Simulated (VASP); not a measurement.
AlHF2, 4 atoms in the cell. It takes space group P-3m1 (No. 164, trigonal). Conventional cell: a = 3.512 Å, b = 3.512 Å, c = 3.358 Å, α = 90.00°, β = 90.00°, γ = 120.00°. Within 2.2 Å of Al (site symmetry -3m) lie 2 H at 1.68 Å and 6 F at 2.09 Å. Within 2.2 Å of H (site symmetry -3m) lie 2 Al at 1.68 Å. Within 2.8 Å of F (site symmetry 3m) lie 3 Al at 2.09 Å and 3 F at 2.26 Å and 3 H at 2.35 Å. The cell was generated, and may not be a known phase.

| Item | Value |
| --- | --- |
| Program | VASP 6.6.1 |
| Task | single point |
| Functional | PBE |
| Potentials or basis | VASP PAW PBE potentials, release 64 (Al, H, F) |
| Cutoff | 600 eV |
| k mesh | 6 × 6 × 4 |
| Occupations | gaussian, width 0.1 eV |
| Spin | collinear spin |
| Starting moments | [0.0, 0.0, 1.0, 1.0] μB |
| Dipole correction | no |
| Further INCAR settings | ALGO = Normal; EDIFF = 1e-06; NBANDS = 21 |

Potentials or basis: VASP PAW PBE potentials, release 64 (Al, H, F).

Run with:

```console
$ cat potpaw_PBE.64/Al/POTCAR potpaw_PBE.64/H/POTCAR potpaw_PBE.64/F/POTCAR > POTCAR
$ mpirun -np 1 vasp_std > vasp.out
```

Hardware: 1 thread of Intel Xeon 8259CL, with other jobs on the host.

Task: Estimate the wall time of this run.

Result: Wall time 36 s on 1 thread of Intel Xeon 8259CL, with other jobs on the host, peak memory 0.18 GiB. Counts: scf iterations 14, k points 24.
